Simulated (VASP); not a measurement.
ScAl2N3: single point with PBE

ScAl2N3:

```
Sc Al N
1.0
    -1.47748    2.09784    5.46317
     1.47748   -2.09784    5.46317
     1.47748    2.09784   -5.46317
Sc Al N
1 2 3
Direct
  0.50000 0.00000 0.50000
  0.14834 0.64834 0.50000
  0.85166 0.35166 0.50000
  0.00000 0.00000 0.00000
  0.31623 0.81623 0.50000
  0.68377 0.18377 0.50000
```

The cell was generated, and may not be a known phase.

```json
{"Program": "VASP 6.6.1", "Task": "single point", "Functional": "PBE", "Potentials or basis": "VASP PAW PBE potentials, release 64 (Sc_sv, Al, N)", "Cutoff": "600 eV", "k mesh": "5 × 5 × 5", "Occupations": "gaussian, width 0.15 eV", "Spin": "no spin polarisation", "Dipole correction": "no", "Further INCAR settings": "ALGO = Normal; EDIFF = 1e-06; NBANDS = 25"}
```

The pressure is 0.6 GPa, the largest force is 0.074 eV/Å and the band gap on the k mesh is zero (bands 16 and 17 overlap by 0.01 eV).

Forces in eV/Å, atoms in the order of the input:
```
Sc   0.000  0.000  0.000
Al   0.000  0.000 -0.009
Al   0.000  0.000  0.009
N    0.000  0.000  0.000
N    0.000  0.000 -0.074
N    0.000  0.000  0.074
```

Stress tensor (GPa, compression positive):
```
0.09 0.00 0.00
0.00 0.97 0.00
0.00 0.00 0.83
```

Levels at points of the mesh, in eV from the Fermi level:
```csv
k point,band 12,band 13,band 14,band 15,band 16,band 17,band 18,band 19,band 20,band 21
"(0.00, 0.00, 0.00)",-1.86,-1.71,-1.28,-0.92,0.03,0.82,2.01,3.14,3.97,5.04
```

It took 3.8 min on 1 thread of Intel Xeon 8481C (shared host), peak memory 0.35 GiB.

Caveat: the k points lie up to 0.44 Å⁻¹ apart; semilocal functionals underestimate gaps, and a narrow one can read as zero.
